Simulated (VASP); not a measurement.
A run of VASP 6.6.1 is set up as follows.

INCAR

```
ALGO = Normal
EDIFF = 1E-7
ENCUT = 520
GGA = PE
ISIF = 2
ISMEAR = -1
ISPIN = 2
KPAR = 4
LASPH = True
LCHARG = False
LDAU = True
LDAUJ = 0 0 0 0 0
LDAUL = -1 -1 2 -1 -1
LDAUPRINT = 1
LDAUTYPE = 2
LDAUU = 0 0 6 0 0
LMAXMIX = 4
LORBIT = 11
LREAL = False
LWAVE = False
MAGMOM = 0 0 3 3 0 0 0 0 0
NBANDS = 47
NELM = 150
PREC = Accurate
SIGMA = 0.05
```

KPOINTS

```
k-points
0
Gamma
  5 5 4
```

Contents of POSCAR:

```
CsLiCr2Te2S3
1.0
    3.4216200000     -5.1806900000      0.0078400000
    3.4216200000      5.1806900000      0.0078400000
   -2.9041100000      0.0000000000      7.4309300000
Cs Li Cr Te S
1 1 2 2 3
Direct
    0.0937400000      0.0937400000      0.0085300000
    0.5887500000      0.5887500000      0.5533600000
    0.0564600000      0.4675500000      0.5579000000
    0.4675500000      0.0564600000      0.5579000000
    0.5648600000      0.8735700000      0.2903500000
    0.8735700000      0.5648600000      0.2903500000
    0.8115100000      0.3969700000      0.7334700000
    0.3969700000      0.8115100000      0.7334700000
    0.2140400000      0.2140400000      0.4837100000
```

Potentials or basis: VASP PAW PBE potentials, release 64 (Cs_sv, Li_sv, Cr_pv, Te, S).

Command:

```console
$ cat potpaw_PBE.64/Cs_sv/POTCAR potpaw_PBE.64/Li_sv/POTCAR potpaw_PBE.64/Cr_pv/POTCAR potpaw_PBE.64/Te/POTCAR potpaw_PBE.64/S/POTCAR > POTCAR
$ mpirun -np 4 vasp_std > vasp.out
```

Estimate the largest force.

2.337 eV/Å.

What does it give for the site moments?

Cs -0.00; Li +0.00; Cr +3.44; Te -0.12; S -0.23, -0.25 (each value once) μB.

Predict the net moment.

5.89 μB per cell.

Eigenvalues of the final occupation matrices:
```csv
site,spin,trace,eigenvalues
site 3 d,1,3.79,0.46 0.65 0.84 0.91 0.92
site 3 d,2,0.40,0.03 0.04 0.09 0.10 0.13
site 4 d,1,3.79,0.46 0.65 0.84 0.91 0.92
site 4 d,2,0.40,0.03 0.04 0.09 0.10 0.13
```

Caveat: spin-orbit coupling is left out, which moves the levels of the heavy elements; the run started ferromagnetic, and an antiferromagnetic order may lie lower in energy; forces of over 1 eV/Å act on the atoms, so gaps and moduli don't describe the material at rest. The state reached can hang on the start; a lower one may exist.

Timing: the PBE+U single point behind this (9 atoms in its input) took 8.3 min (wall time) on 4 MPI ranks of Intel Xeon Platinum 8375C (Ice Lake). The host was shared with other jobs.
